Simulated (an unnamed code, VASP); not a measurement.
# One calculation of FeHPt, two programs

```
Fe Pt H
1.0
     2.73038    0.00000    0.00000
     0.00000    2.73038    0.00000
     0.00000    0.00000    4.17337
Fe Pt H
1 1 1
Cartesian
  2.7304 0.0000 0.0000
  1.3652 1.3652 2.0867
  0.0000 0.0000 2.0867
```

Alike in both runs: functional r2SCAN; k mesh 8 × 8 × 6; occupations gaussian, width 0.1 eV; collinear spin.

The unnamed code relaxed the structure, and its values are those at the end. VASP's run is a single point on that final structure, the one shown.

```csv
,VASP,unnamed code
version,VASP 6.6.1,unnamed code
potentials or method,"VASP PAW PBE potentials, release 64 (Fe, Pt, H)","scalar-relativistic, plane waves, PAW"
plane-wave cutoff (eV),520,500
valence electrons in the cell,19,35
```

|  | VASP | unnamed code | unnamed code less VASP |
| --- | --- | --- | --- |
| gap on the k mesh at the Fermi level (eV) | none | none | - |
| pressure (GPa) | 0.4 | 0.1 | -0.23 |
| net moment per atom (μB) | 1.10 | 1.11 | +0.004 |
| size of the moment on the site where the two differ most (μB) | 3.16 | 3.03 | -0.130 |

VASP's potentials were made for PBE, not for r2SCAN. Site moments also hang on the region over which each program counts them. A gap of «none» marks a metal or a gap that the smearing closes. The functional is the same, so the differences come from potentials, cutoffs and numerics. VASP's potentials hold 19 valence electrons a cell and the unnamed code's 35, so a difference there can come from the potentials and not from the codes.

Spin-orbit coupling is off throughout.

Time and hardware:

- unnamed code: 15 s of wall time on 2 threads of an AMD EPYC 9R45 (Zen 5), started by `dft run input.yaml --threads 2 --pin off --max-ram 5120MiB --backend cpu --events-out ev --progress --plain --runs-dir out`.

Each time is that of a single run on a shared host, so it is rough. The unnamed code's time covers its whole relaxation, of 6 steps. The unnamed code was a development build.
